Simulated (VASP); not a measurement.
# InGa3P4 (Cm) in VASP: single point with PBE

Aim: the single point of InGa3P4 with PBE.

Program: VASP 6.6.1. These are calculated values, not measurements. Logs are shortened: lines on timing, memory, paths and dates and some standing lists are left out, and cuts for length are marked.

## (1) The cell of the first run

It takes space group Cm (No. 8, monoclinic). The conventional cell has a = 13.050 Å, b = 3.930 Å, c = 6.826 Å, α = 90.00°, β = 99.92°, γ = 90.00°. Ga (site symmetry m) has 4 P at 2.36 to 2.40 Å within 3.1 Å. Within 3.1 Å of Ga (site symmetry m) lie 4 P at 2.35 to 2.40 Å. Ga (site symmetry m) has 4 P at 2.33 to 2.38 Å within 3.1 Å. Within 3.3 Å of In (site symmetry m) lie 4 P at 2.50 to 2.54 Å. Within 3.2 Å of P (site symmetry m) lie 3 Ga at 2.39 Å and 1 In at 2.54 Å. P (site symmetry m) has 4 Ga at 2.38 to 2.40 Å within 3.1 Å. Within 3.1 Å of P (site symmetry m) lie 3 Ga at 2.36 to 2.37 Å and 1 In at 2.52 Å. P (site symmetry m) has 2 Ga at 2.33 to 2.35 Å and 2 In at 2.50 Å within 3.1 Å.

## (2) Single point, PBE

INCAR reads:

```
SYSTEM = InGa3P4
PREC = Accurate
ENCUT = 520
EDIFF = 1E-6
ISMEAR = -1
SIGMA = 0.02
LREAL = .False.
LASPH = .True.
NELM = 100
ALGO = Normal
ISIF = 2
LWAVE = .False.
LCHARG = .True.
GGA = PE
LELF = .True.
LVHAR = .True.
NBANDS = 46
```

KPOINTS reads:

```
Automatic mesh
0
Gamma
  8 8 4
  0 0 0
```

POSCAR reads:

```
InGa3P4
1.0
    6.5252408649     -1.9649258253      0.0050146714
    6.5252408649      1.9649258253      0.0050146714
   -1.1812483937      0.0000000000      6.7230078977
Ga In P
3 1 4
Direct
   -0.0025906369     -0.0025906369     -0.0056976252
    0.5024998101      0.5024998101      0.5056280883
    0.2504356915      0.2504356915      0.7497878434
    0.7491624344      0.7491624344      0.2491408266
    0.5515966181      0.5515966181      0.1837552603
    0.0656334547      0.0656334547      0.6888562952
    0.8137400975      0.8137400975      0.9222005730
    0.3195225307      0.3195225307      0.4563287385
```

Potentials or basis: VASP PAW PBE potentials, release 64 (Ga_d, In_d, P).

Started as:

```
> cat potpaw_PBE.64/Ga_d/POTCAR potpaw_PBE.64/In_d/POTCAR potpaw_PBE.64/P/POTCAR > POTCAR
> mpirun -np 1 vasp_std > vasp.out
```

OUTCAR:

```text
SYSTEM = InGa3P4
   PREC = Accurate
   ENCUT = 520
   EDIFF = 1E-6
   ISMEAR = -1
   LREAL = .False.
   LASPH = .True.
   NELM = 100
   ISIF = 2
   GGA = PE

 ion  position               nearest neighbor table
   1  0.997  0.997  0.994-   7 2.36   5 2.39   5 2.39   6 2.40
   2  0.502  0.502  0.506-   8 2.35   5 2.39   6 2.40   6 2.40
   3  0.250  0.250  0.750-   8 2.33   7 2.37   7 2.37   6 2.38
   4  0.749  0.749  0.249-   8 2.50   8 2.50   7 2.52   5 2.54
   5  0.552  0.552  0.184-   1 2.39   1 2.39   2 2.39   4 2.54
   6  0.066  0.066  0.689-   3 2.38   2 2.40   2 2.40   1 2.40
   7  0.814  0.814  0.922-   1 2.36   3 2.37   3 2.37   4 2.52
   8  0.320  0.320  0.456-   3 2.33   2 2.35   4 2.50   4 2.50

  LATTYP: Found a base centered monoclinic cell.
 ALAT       =    13.0504855836
 B/A-ratio  =     0.3011268527
 C/A-ratio  =     0.5230451496
 COS(beta)  =    -0.1722945451

  Lattice vectors:

 A1 = (   6.5252408649,  -1.9649258253,   0.0050146714)
 A2 = (   6.5252408649,   1.9649258253,   0.0050146714)
 A3 = (  -1.1812483937,   0.0000000000,   6.7230078977)

Analysis of symmetry for initial positions (statically):
=====================================================================
 Subroutine PRICEL returns:
 Original cell was already a primitive cell.

 Routine SETGRP: Setting up the symmetry group for a
 base centered monoclinic supercell.

 Subroutine GETGRP returns: Found  2 space group operations
 (whereof  2 operations were pure point group operations)
 out of a pool of  4 trial point group operations.

The static configuration has the point symmetry C_1h.

Analysis of symmetry for dynamics (positions and initial velocities):
=====================================================================
 Subroutine PRICEL returns:
 Original cell was already a primitive cell.

 Routine SETGRP: Setting up the symmetry group for a
 base centered monoclinic supercell.

 Subroutine GETGRP returns: Found  2 space group operations
 (whereof  2 operations were pure point group operations)
 out of a pool of  4 trial point group operations.

The dynamic configuration has the point symmetry C_1h.

 Subroutine INISYM returns: Found  2 space group operations
 (whereof  2 operations are pure point group operations),
 and found     1 'primitive' translations

----------------------------------------------------------------------------------------

                                     Primitive cell

  volume of cell :     172.4229

  direct lattice vectors                    reciprocal lattice vectors
     6.525240865 -1.964925825  0.005014671     0.076615179 -0.254462532  0.013461468
     6.525240865  1.964925825  0.005014671     0.076615179  0.254462532  0.013461468
    -1.181248394  0.000000000  6.723007898    -0.000114294  0.000000000  0.148722864

  length of vectors
     6.814669984  6.814669984  6.825993185     0.266086972  0.266086972  0.148722908

  position of ions in fractional coordinates (direct lattice)
     0.997409363  0.997409363  0.994302375
     0.502499810  0.502499810  0.505628088
     0.250435692  0.250435692  0.749787843
     0.749162434  0.749162434  0.249140827
     0.551596618  0.551596618  0.183755260
     0.065633455  0.065633455  0.688856295
     0.813740098  0.813740098  0.922200573
     0.319522531  0.319522531  0.456328738

  ion indices of the primitive-cell ions
   primitive index   ion index
                 1           1
                 2           2
                 3           3
                 4           4
                 5           5
                 6           6
                 7           7
                 8           8

----------------------------------------------------------------------------------------

 KPOINTS: Automatic mesh

Automatic generation of k-mesh.
 Grid dimensions read from file:
 generate k-points for:    8    8    4

 Generating k-lattice:

  Cartesian coordinates                     Fractional coordinates (reciprocal lattice)
     0.009576897 -0.031807816  0.001682684     0.125000000 -0.000000000  0.000000000
     0.009576897  0.031807816  0.001682684    -0.000000000  0.125000000  0.000000000
    -0.000028574  0.000000000  0.037180716    -0.000000000 -0.000000000  0.250000000

  Length of vectors
     0.033260872  0.033260872  0.037180727

  Shift w.r.t. Gamma in fractional coordinates (k-lattice)
     0.000000000  0.000000000  0.000000000

 Subroutine IBZKPT returns following result:
 ===========================================

 Found     78 irreducible k-points:

 Following reciprocal coordinates:
            Coordinates               Weight
  0.000000  0.000000  0.000000      1.000000
  0.125000  0.000000  0.000000      4.000000
  0.250000  0.000000  0.000000      4.000000
  0.375000  0.000000  0.000000      4.000000
  0.500000  0.000000  0.000000      2.000000
  0.125000  0.125000  0.000000      2.000000
[... 16 lines left out ...]
  0.125000  0.000000  0.250000      4.000000
  0.250000  0.000000  0.250000      4.000000
 [... further k-points ...]
   k-points           NKPTS =     78   k-points in BZ     NKDIM =     78   number of bands    NBANDS=     46
   number of dos      NEDOS =    301   number of ions     NIONS =      8
   total plane-waves  NPLWV = 157464
   dimension x,y,z NGX =    54 NGY =   54 NGZ =   54
   dimension x,y,z NGXF=   108 NGYF=  108 NGZF=  108
   ions per type =               3   1   4
   NGX,Y,Z   is equivalent  to a cutoff of  13.17, 13.17, 13.15 a.u.
   NGXF,Y,Z  is equivalent  to a cutoff of  26.35, 26.35, 26.30 a.u.
 SYSTEM =  InGa3P4
   PREC   = accura    normal or accurate (medium, high low for compatibility)
   ISTART =      0    job   : 0-new  1-cont  2-samecut
   ICHARG =      2    charge: 1-file 2-atom 10-const
   ISPIN  =      1    spin polarized calculation?
   LNONCOLLINEAR =      F non collinear calculations
   LSORBIT =      F    spin-orbit coupling
   LASPH  =      T    aspherical Exc in radial PAW
   ENCUT  =  520.0 eV  38.22 Ry    6.18 a.u.  12.67 12.67 12.69*2*pi/ulx,y,z
   NELM   =    100;   NELMIN=  2; NELMDL= -5     # of ELM steps
   EDIFF  = 0.1E-05   stopping-criterion for ELM
   LREAL  =      F    real-space projection
   EDIFFG = 0.1E-04   stopping-criterion for IOM
   NSW    =      0    number of steps for IOM
   IBRION =     -1    ionic relax: 0-MD 1-quasi-New 2-CG
   NFREE  =      0    steps in history (QN), initial steepest desc. (CG)
   ISIF   =      2    stress and relaxation
   ISYM   =      2    0-nonsym 1-usesym 2-fastsym
   POTIM  = 0.5000    time-step for ionic-motion
   TEBEG  =    0.0;   TEEND  =   0.0 temperature during run
   PSTRESS=    0.0 pullay stress
   NELECT =      72.0000    total number of electrons
   NUPDOWN=      -1.0000    fix difference up-down
   EMIN   =  10.00;   EMAX   =-10.00  energy-range for DOS
   EFERMI =   0.00;   METHOD = LEGACY
   ISMEAR =    -1;   SIGMA  =   0.02  broadening in eV -4-tet -1-fermi 0-gaus
   EFERMI_NEDOS =   21; number of points for ismear=-14 and -15
   IALGO  =     38    algorithm
   IMIX   =      4    mixing-type and parameters
     AMIX     =   0.40;   BMIX     =  1.00
     AMIX_MAG =   1.60;   BMIX_MAG =  1.00
  volume/ion in A,a.u.               =      21.55       145.45
  Fermi-wavevector in a.u.,A,eV,Ry     =   1.223641  2.312346 20.371965  1.497297
  Thomas-Fermi vector in A             =   2.358744
   LORBIT       =      0    0 simple, 1 ext, 2 COOP (PROOUT), +10 PAW based schemes
   GGA     = PE    functional components
   LHFCALC =     F    Hartree Fock is set to
   AEXX    =    0.0000 exact exchange contribution
   IVDW    =     0    specifies the selected vdW correction
   LEPSILON=     F    determine dielectric tensor
   LRPA    =     F    only Hartree local field effects (RPA)
 non-spin polarized calculation
  energy-cutoff  :      520.00
  volume of cell :      172.42
 maximum number of plane-waves:      4685
 NGX is ok and might be reduce to    54
   NGX = 25   NGY = 25   NGZ = 25

 number of electron      71.9999997 magnetization

 Free energy of the ion-electron system (eV)
  ---------------------------------------------------
  ext. energy  EPLUGINS =         0.00000000
  ---------------------------------------------------
  free energy    TOTEN  =       -35.60170359 eV

  energy without entropy =      -35.60170359  energy(sigma->0) =      -35.60170359

 E-fermi :   5.2874     XC(G=0):  -9.6656

 val. band max:        4.8527098400   @ k =   0.0000   0.0000   0.0000
 cond. band min:       6.0083241959   @ k =   0.0000   0.0000   0.0000
 fundamental gap:      1.1556143559
 Fermi energy:         5.2873525021

 k-point     1 :       0.0000    0.0000    0.0000
  band No.  band energies     occupation
      1      -9.8783      2.00000
      2      -9.8640      2.00000
      3      -9.8373      2.00000
      4      -9.7988      2.00000
      5      -9.7986      2.00000
      6      -9.7679      2.00000
[... 38 lines left out ...]
     45       9.5291      0.00000
     46       9.5747      0.00000

 k-point     2 :       0.1250    0.0000    0.0000
  band No.  band energies     occupation
      1      -9.8761      2.00000
      2      -9.8635      2.00000
      3      -9.8388      2.00000
      4      -9.8037      2.00000
      5      -9.7949      2.00000
      6      -9.7706      2.00000
[... 38 lines left out ...]
     45       9.2633      0.00000
     46       9.4692      0.00000

 k-point     3 :       0.2500    0.0000    0.0000
  band No.  band energies     occupation
      1      -9.8730      2.00000
      2      -9.8645      2.00000
      3      -9.8428      2.00000
      4      -9.8154      2.00000
      5      -9.7863      2.00000
      6      -9.7736      2.00000
[... 1018 lines left out ...]
     45       9.6886      0.00000
     46       9.9513      0.00000

 k-point    24 :       0.2500    0.0000    0.2500
  band No.  band energies     occupation
      1      -9.8724      2.00000
      2      -9.8685      2.00000
      3      -9.8376      2.00000
      4      -9.8183      2.00000
      5      -9.7839      2.00000
      6      -9.7748      2.00000
[... 38 lines left out ...]
     45      10.2832      0.00000
     46      10.4570      0.00000

 [... further k-points ...]
[... 5 lines left out ...]
  --------------------------------------------------------------------------------------
  -------------------------------------------------------------------------------------
  Total        2.3431576      2.2861596      2.3381777      0.0000000      0.0000000      0.0054628
  in kB       21.7729427     21.2433093     21.7266681      0.0000000      0.0000000      0.0507607
  external PRESSURE =      21.5809733 kB  Pullay stress =       0.0000000 kB

 VOLUME and BASIS-vectors are now :
 -----------------------------------------------------------------------------
  energy-cutoff  :      520.00
  volume of cell :      172.42
      direct lattice vectors                 reciprocal lattice vectors
     6.525240865 -1.964925825  0.005014671     0.076615179 -0.254462532  0.013461468
     6.525240865  1.964925825  0.005014671     0.076615179  0.254462532  0.013461468
    -1.181248394  0.000000000  6.723007898    -0.000114294  0.000000000  0.148722864

 POSITION                                       TOTAL-FORCE (eV/Angst)
 -----------------------------------------------------------------------------------
     11.84215      0.00000      6.69471         0.024700      0.000000      0.000012
      5.96059      0.00000      3.40438         0.024576      0.000000      0.005717
      2.38262      0.00000      5.04334        -0.026752      0.000000      0.014631
      9.48263      0.00000      1.68249        -0.013153      0.000000     -0.013456
      6.98154      0.00000      1.24092         0.009186      0.000000      0.002907
      0.04284      0.00000      4.63184        -0.005902      0.000000      0.001039
      9.53035      0.00000      6.20812        -0.011846      0.000000      0.013186
      3.63089      0.00000      3.07111        -0.000809      0.000000     -0.024036
 -----------------------------------------------------------------------------------
    total drift:                                0.000289     -0.000000      0.000254

  FREE ENERGIE OF THE ION-ELECTRON SYSTEM (eV)
  ---------------------------------------------------
  free  energy   TOTEN  =       -35.6017035925 eV

  energy  without entropy=      -35.6017035925  energy(sigma->0) =      -35.60170359
```

Run time: 28 min. Hardware: 1 thread of Intel Xeon 8259CL, shared host; peak memory 0.76 GiB.

What came out:

| Property | Result |
| --- | --- |
| Free energy | -35.6017 eV |
| Pressure | 2.2 GPa |
| Largest force | 0.030 eV/Å |
| Band gap on the k mesh | 1.16 eV |

Forces in eV/Å, atoms in the order of the input:
```
Ga   0.025  0.000  0.000
Ga   0.025  0.000  0.006
Ga  -0.027  0.000  0.015
In  -0.013  0.000 -0.013
P    0.009  0.000  0.003
P   -0.006  0.000  0.001
P   -0.012  0.000  0.013
P   -0.001  0.000 -0.024
```

Levels at points of the mesh, in eV from the valence-band top:
| k point | band 34 | band 35 | band 36 | band 37 | band 38 | band 39 |
| --- | --- | --- | --- | --- | --- | --- |
| (0.00, 0.00, 0.00) | -0.12 | -0.07 | 0.00 | 1.16 | 1.60 | 2.20 |
| (0.50, 0.00, 0.00) | -2.58 | -1.79 | -1.60 | 2.98 | 3.17 | 3.20 |
| (0.50, 0.50, 0.00) | -0.87 | -0.55 | -0.39 | 1.43 | 1.62 | 1.65 |
| (0.00, 0.00, 0.50) | -1.20 | -1.09 | -0.80 | 2.35 | 2.52 | 2.67 |
| (0.50, 0.00, 0.50) | -1.85 | -1.15 | -1.11 | 1.41 | 1.65 | 1.87 |
| (0.50, 0.50, 0.50) | -1.82 | -0.91 | -0.47 | 2.10 | 2.23 | 2.47 |

Caveat: spin-orbit coupling is left out, which moves the levels of the heavy elements.
